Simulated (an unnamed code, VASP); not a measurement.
One calculation of Si4N5, two programs

The input INCAR:

```
SYSTEM = Si4N5
ALGO = Normal
EDIFF = 1E-6
ENCUT = 520
GGA = PE
ISIF = 2
ISMEAR = 0
LASPH = .True.
LCHARG = .True.
LELF = .True.
LREAL = .False.
LVHAR = .True.
LWAVE = .False.
NBANDS = 30
NELM = 100
PREC = Accurate
SIGMA = 0.1
```

File KPOINTS:

```
k-points
0
Gamma
  6 6 2
  0 0 0
```

File POSCAR:

```
Si4N5
1.0
    3.6195684800      0.0000000000      0.0000000000
   -1.8097842400      3.1346382500      0.0000000000
    0.0000000000      0.0000000000      9.2760650400
Si N
4 5
Direct
    0.3333333300      0.6666666700      0.2477910000
    0.3333333300      0.6666666700      0.7522090000
    0.0000000000      0.0000000000      0.5000000000
    0.0000000000      0.0000000000      0.0000000000
    0.6666666700      0.3333333300      0.3749189900
    0.6666666700      0.3333333300      0.8763970100
    0.6666666700      0.3333333300      0.6250810100
    0.6666666700      0.3333333300      0.1236029900
    0.3333333300      0.6666666700      0.5000000000
```

Input for the unnamed code:

```yaml
crystal:
  lattice:
    - [3.61956848, 0.0, 0.0]
    - [-1.80978424, 3.13463825, 0.0]
    - [0.0, 0.0, 9.27606504]
  atoms:
    - { symbol: Si, position: [0.33333333, 0.66666667, 0.247791] }
    - { symbol: Si, position: [0.33333333, 0.66666667, 0.752209] }
    - { symbol: Si, position: [0.0, 0.0, 0.5] }
    - { symbol: Si, position: [0.0, 0.0, 0.0] }
    - { symbol: "N", position: [0.66666667, 0.33333333, 0.37491899] }
    - { symbol: "N", position: [0.66666667, 0.33333333, 0.87639701] }
    - { symbol: "N", position: [0.66666667, 0.33333333, 0.62508101] }
    - { symbol: "N", position: [0.66666667, 0.33333333, 0.12360299] }
    - { symbol: "N", position: [0.33333333, 0.66666667, 0.5] }
basis:
  ecutwfc: 420
kpoints:
  mp_grid: { grid: [6, 6, 2] }
hamiltonian:
  xc: pbe
scf:
  occupations: { method: gaussian, width: 0.1 }
  lower_state_search: "off"
output:
  forces: true
  stress: true
  eigenvalues: true
```

Change from the starting cell: species swapped into the Mn5Sb4 type (P-6m2, No. 187).

Alike in both runs: task single point; functional PBE; k mesh 6 × 6 × 2; occupations gaussian, width 0.1 eV; no spin polarisation.

|  | VASP | unnamed code |
| --- | --- | --- |
| version | VASP 6.6.1 | unnamed code |
| potentials or method | VASP PAW PBE potentials, release 64 (Si, N) | scalar-relativistic, plane waves, PAW |
| plane-wave cutoff (eV) | 520 | 420 |
| valence electrons in the cell | 41 | 41 |

```csv
,VASP,unnamed code,unnamed code less VASP
gap on the k mesh at the Fermi level (eV),none,none,-
pressure (GPa),-17.0,-17.0,-0.02
"traceless stress, the component that is largest in VASP (GPa)",7.51,7.54,+0.029
rms of the force components (eV/Å),0.901,0.903,+0.0015
```

Atom by atom the forces differ by 0.002 eV/Å (rms over components). A gap of «none» marks a metal or a gap that the smearing closes.

Time and hardware:

- unnamed code: 5.4 s of wall time on 1 thread of an Intel Xeon Platinum 8488C (Sapphire Rapids), started by `dft run input.yaml --threads 1 --pin off --max-ram 2560MiB --backend cpu --events-out ev --progress --plain --runs-dir out`.

Each time is that of a single run on a shared host, so it is rough. A time includes anything else that the run computed. The unnamed code was a development build. These times show the scale of the cost.
